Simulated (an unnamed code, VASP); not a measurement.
# Two plane-wave programs on La2FeCo2C

```
CELL_PARAMETERS angstrom
-2.03730 2.97381 4.47276
4.07461 0.00000 0.00000
2.03730 2.97381 -4.47276
ATOMIC_POSITIONS crystal
La 0.30654 0.80654 0.69346
La 0.69346 0.19346 0.30654
Co 0.79647 0.50000 0.79647
Co 0.20353 0.50000 0.20353
Fe 0.00000 0.00000 0.00000
C 0.50000 0.50000 0.50000
```

Alike in both runs: functional PBE; k mesh 5 × 5 × 5; occupations gaussian, width 0.0121 eV; no spin polarisation.

The unnamed code relaxed the structure, and its values are those at the end. VASP's run is a single point on that final structure, the one shown.

|  | VASP | unnamed code |
| --- | --- | --- |
| version | VASP 6.6.1 | unnamed code |
| potentials or method | VASP PAW PBE potentials, release 64 (La, Co_sv, Fe_sv, C_h) | PAW plane waves |
| plane-wave cutoff (eV) | 1300 | 420 |
| valence electrons in the cell | 76 | 76 |

```tsv
	VASP	unnamed code	unnamed code less VASP
gap on the k mesh at the Fermi level (eV)	none	none	-
pressure (GPa)	-0.2	0.0	+0.17
rms of the force components (eV/Å)	0.007	0.001	-0.0054
```

A gap of «none» marks a metal or a gap that the smearing closes. The functional is the same, so the differences come from potentials, cutoffs and numerics.

Neither program's run includes spin-orbit coupling.

Time and hardware:

|  | unnamed code | VASP |
| --- | --- | --- |
| wall time | 43 s | not given |
| run on | 1 thread | 1 core |
| processor | AMD EPYC 9B45 (Zen 5) | Intel Xeon Platinum 8259CL (Skylake/Cascade Lake) |
| launch command | `dft run input.yaml --threads 1 --pin off --max-ram 2560MiB --backend cpu --events-out ev --progress --plain --runs-dir out` | `mpirun -np 1 vasp_std > vasp.out` |

Each run was timed once on a shared host, so it is rough. The unnamed code's time covers its whole relaxation, of 10 steps. The unnamed code was a development build.
